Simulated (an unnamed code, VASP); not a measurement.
## Tl: VASP beside the unnamed code

INCAR

```
  PREC = Accurate
  ENCUT = 520
  EDIFF = 1E-7
  ISMEAR = -1
  SIGMA = 0.1
  LREAL = F
  LASPH = T
  NELM = 100
  ALGO = Normal
  ISIF = 2
  LWAVE = F
  LCHARG = T
  GGA = CA
  LELF = T
  LVHAR = T
  NBANDS = 20
```

File KPOINTS:

```
regular mesh
0
Gamma
  11 11 6
```

Contents of POSCAR:

```
Tl
1.0
    3.4014029632      0.0000000000      0.0000000000
   -1.7007014816      2.9457013746      0.0000000000
    0.0000000000      0.0000000000      5.4430041633
Tl
2
Direct
    0.3333333333      0.6666666667      0.2500000000
    0.6666666667      0.3333333333      0.7500000000
```

Input for the unnamed code:

```yaml
crystal:
  lattice:
    - [3.4014029632, 0.0, 0.0]
    - [-1.7007014816, 2.9457013746, 0.0]
    - [0.0, 0.0, 5.4430041633]
  atoms:
    - { symbol: Tl, position: [0.3333333333, 0.6666666667, 0.25] }
    - { symbol: Tl, position: [0.6666666667, 0.3333333333, 0.75] }
hamiltonian:
  xc: lda
  pseudopotentials:
    kind: paw
    paw:
      Tl: "pseudopotentials/Tl.paw"
basis:
  ecutwfc: 800
  fft_grid_basis: typed
kpoints:
  mp_grid: { grid: [11, 11, 6], shift: [0, 0, 0] }
magnetization:
  spin_polarized: false
scf:
  occupations: { method: fermi_dirac, width: 0.1 }
  lower_state_search: "off"
output:
  stress: true
```

Alike in both runs: task single point; functional LDA; k mesh 11 × 11 × 6; occupations fermi-dirac, width 0.1 eV; no spin polarisation.

|  | VASP | unnamed code |
| --- | --- | --- |
| version | VASP 6.6.1 | unnamed code |
| potentials or method | VASP PAW LDA potentials, release 64 (Tl_d), cutoff 520 eV | plane waves (800 eV) with PAW, scalar-relativistic |
| valence electrons in the cell | 26 | 26 |

```csv
,VASP,unnamed code,unnamed code less VASP
pressure (GPa),0.1,0.0,-0.07
```

LDA's correlation is that of Perdew and Zunger in VASP and of Perdew and Wang (1992) in the unnamed code.

Spin-orbit coupling is off throughout.

Cost of the runs:

|  | VASP | unnamed code |
| --- | --- | --- |
| wall time | not given | 3.5 s |
| run on | 1 core | 2 threads |
| processor | Intel Xeon Platinum 8259CL (Skylake/Cascade Lake) | Arm Neoverse V1 |
| launch command | `mpirun -np 1 vasp_std > vasp.out` | `dft run input.yaml --threads 2 --pin off --max-ram 5120MiB --backend cpu --events-out ev --progress --plain --runs-dir out` |

Each run was timed once on a shared host, so it is rough. A time includes anything else that the run computed. The unnamed code was a development build.
